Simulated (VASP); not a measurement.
A run of VASP 6.6.1 is set up as follows.

INCAR

```
ALGO = Normal ; EDIFF = 1E-6
ENCUT = 520 ; GGA = PE
ISIF = 2 ; ISMEAR = -1
LASPH = T ; LCHARG = F
LREAL = F ; LWAVE = F
NBANDS = 10 ; NELM = 80
PREC = Accurate ; SIGMA = 0.08
```

File KPOINTS:

```
k-points
0
Gamma
  10 10 10
```

POSCAR

```
Rb
1.0
    4.6552962514      0.0000000000      0.0000000000
    0.0000000000      4.6552962514      0.0000000000
    0.0000000000      0.0000000000      4.6552962514
Rb
1
Direct
    0.0000000000      0.0000000000      0.0000000000
```

Potentials or basis: VASP PAW PBE potentials, release 64 (Rb_sv).

Command:

```sh
$ cat potpaw_PBE.64/Rb_sv/POTCAR > POTCAR
$ mpirun -np 1 vasp_std > vasp.out
```

(1) Predict the band gap on the k mesh.

(2) Predict the pressure.

Results:

(1) zero (an odd number of electrons rules out a gap without spin polarisation).

(2) 0.0 GPa.

Run time: the PBE single point behind this took 50 s of wall time on one MPI rank of Intel Xeon 8259CL. The host was shared with other jobs, which can slow a run.
